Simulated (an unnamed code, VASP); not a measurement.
# TaF3: VASP beside the unnamed code

Contents of INCAR:

```
ALGO     = Normal         # electronic algorithm
EDIFF    = 1E-6           # SCF threshold, eV
ENCUT    = 600            # plane-wave cutoff, eV
GGA      = PE             # functional
GGA_COMPAT= False        
ISIF     = 2              # what is computed and relaxed
ISMEAR   = -1             # smearing method
LASPH    = True           # aspherical terms in the spheres
LCHARG   = False          # write CHGCAR
LREAL    = False          # projectors in reciprocal space
LWAVE    = False          # write WAVECAR
NBANDS   = 24             # bands
NELM     = 120            # most SCF steps
PREC     = Accurate       # precision mode
SIGMA    = 0.1            # smearing width, eV
```

The input KPOINTS:

```
k-points
0
Gamma
  3 3 3
```

The input POSCAR:

```
TaF3
1.0
    3.9012000000      0.0000000000      0.0000000000
    0.0000000000      3.9012000000      0.0000000000
    0.0000000000      0.0000000000      3.9012000000
Ta F
1 3
Direct
   -0.0030698268     -0.0001457142      0.0016165959
    0.5147785592      0.0025260592      0.0031440264
   -0.0136379580      0.4910016469     -0.0193330748
    0.0280960287      0.0078606226      0.5007921162
```

Input for the unnamed code:

```yaml
crystal:
  lattice:
    - [3.9012, 0.0, 0.0]
    - [0.0, 3.9012, 0.0]
    - [0.0, 0.0, 3.9012]
  atoms:
    - { symbol: Ta, position: [-0.003069826775852775, -0.00014571423315533832, 0.0016165958950266574] }
    - { symbol: F, position: [0.5147785591924741, 0.0025260592251367085, 0.003144026363009339] }
    - { symbol: F, position: [-0.013637958020024961, 0.49100164685178993, -0.019333074754636418] }
    - { symbol: F, position: [0.02809602868522904, 0.007860622592560073, 0.5007921162177371] }
kpoints:
  mp_grid:
    grid: [3, 3, 3]
hamiltonian:
  xc: pbe
scf:
  occupations:
    method: fermi_dirac
output:
  forces: true
```

Alike in both runs: task single point; functional PBE; k mesh 3 × 3 × 3; no spin polarisation.

```csv
,VASP,unnamed code
version,VASP 6.6.1,unnamed code
potentials or method,"VASP PAW PBE potentials, release 64 (Ta_pv, F)","plane waves, PAW"
plane-wave cutoff (eV),600,420
occupations,"fermi-dirac, width 0.1 eV",fermi-dirac
valence electrons in the cell,32,34
```

```tsv
	VASP	unnamed code	unnamed code less VASP
rms of the force components (eV/Å)	1.190	1.139	-0.0513
```

Atom by atom the forces differ by 0.052 eV/Å (rms over components). VASP's potentials hold 32 valence electrons a cell and the unnamed code's 34, so a difference there can come from the potentials and not from the codes.

The k mesh is coarse, so the values compare programs but aren't converged. Neither program's run includes spin-orbit coupling.
